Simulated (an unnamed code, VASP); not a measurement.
# Two plane-wave programs on NbAs2

```
CELL_PARAMETERS angstrom
4.68400 -1.69800 0.00000
4.68400 1.69800 0.00000
-3.83093 0.00000 6.79326
ATOMIC_POSITIONS crystal
Nb 0.15740 0.15740 0.19650
Nb 0.84260 0.84260 0.80350
As 0.40590 0.40590 0.10840
As 0.59410 0.59410 0.89160
As 0.86000 0.86000 0.47200
As 0.14000 0.14000 0.52800
```

Alike in both runs: task single point; functional PBEsol; dispersion D3(BJ); k mesh 6 × 6 × 4; occupations gaussian, width 0.1 eV; no spin polarisation.

|  | VASP | unnamed code |
| --- | --- | --- |
| version | VASP 6.6.1 | unnamed code |
| potentials or method | VASP PAW PBE potentials, release 64 (Nb_sv, As) | scalar-relativistic, plane waves, PAW |
| plane-wave cutoff (eV) | 500 | 420 |
| valence electrons in the cell | 46 | 86 |

The unnamed code gave:

| Quantity | Value |
| --- | --- |
| gap on the k mesh at the Fermi level (eV) | none |
| pressure (GPa) | -7.3 |
| traceless stress, the component that is largest in VASP (GPa) | 0.54 |
| rms of the force components (eV/Å) | 0.080 |

Problem. What did VASP give for the same quantities?

Solution. gap on the k mesh at the Fermi level (eV): none; pressure (GPa): -7.1; traceless stress, the component that is largest in VASP (GPa): 0.67; rms of the force components (eV/Å): 0.089.

VASP's potentials were made for PBE, not for PBEsol. Atom by atom the forces differ by 0.011 eV/Å (rms over components). A gap of «none» marks a metal or a gap that the smearing closes. VASP's potentials hold 46 valence electrons a cell and the unnamed code's 86, so a difference there can come from the potentials and not from the codes.

Cost of the runs:

- unnamed code: 2.1 s of wall time on 8 threads of an Arm Neoverse V2, started by `dft run input.yaml --threads 8 --pin off --max-ram 20480MiB --backend cpu --events-out ev --progress --plain --runs-dir out`.

Each time is that of a single run on a host shared with other jobs, which can slow it. A time includes anything else that the run computed. The unnamed code was a development build.
